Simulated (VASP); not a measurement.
Here is a VASP 6.6.1 calculation.

File INCAR:

```
PREC = Accurate
ENCUT = 600
EDIFF = 1E-6
ISMEAR = 0
SIGMA = 0.02
LREAL = F
LASPH = T
NELM = 120
ALGO = Normal
ISIF = 2
LWAVE = F
LCHARG = F
GGA = PE
NBANDS = 20
GGA_COMPAT = F
```

The input KPOINTS:

```
regular mesh
0
Gamma
  8 8 8
```

File POSCAR:

```
CdF2
1.0
    0.0000000000      2.7406366353      2.7406366353
    2.7406366353      0.0000000000      2.7406366353
    2.7406366353      2.7406366353      0.0000000000
Cd F
1 2
Direct
    0.0000000000      0.0000000000      0.0000000000
    0.2500000000      0.2500000000      0.2500000000
    0.7500000000      0.7500000000      0.7500000000
```

Potentials or basis: VASP PAW PBE potentials, release 64 (Cd, F).

The run is started by

```bash
$ cat potpaw_PBE.64/Cd/POTCAR potpaw_PBE.64/F/POTCAR > POTCAR
$ mpirun -np 1 vasp_std > vasp.out
```

(1) What does it give for the pressure?

(2) Predict the band gap on the k mesh.

Answers

(1) 0.4 GPa.

(2) 2.89 eV (least direct gap 3.45 eV).

Run time: the PBE single point behind this (3 atoms in its input) needed 26 s (wall time) on one MPI rank of Intel Xeon (Emerald Rapids). The host was shared, so the time is rough.
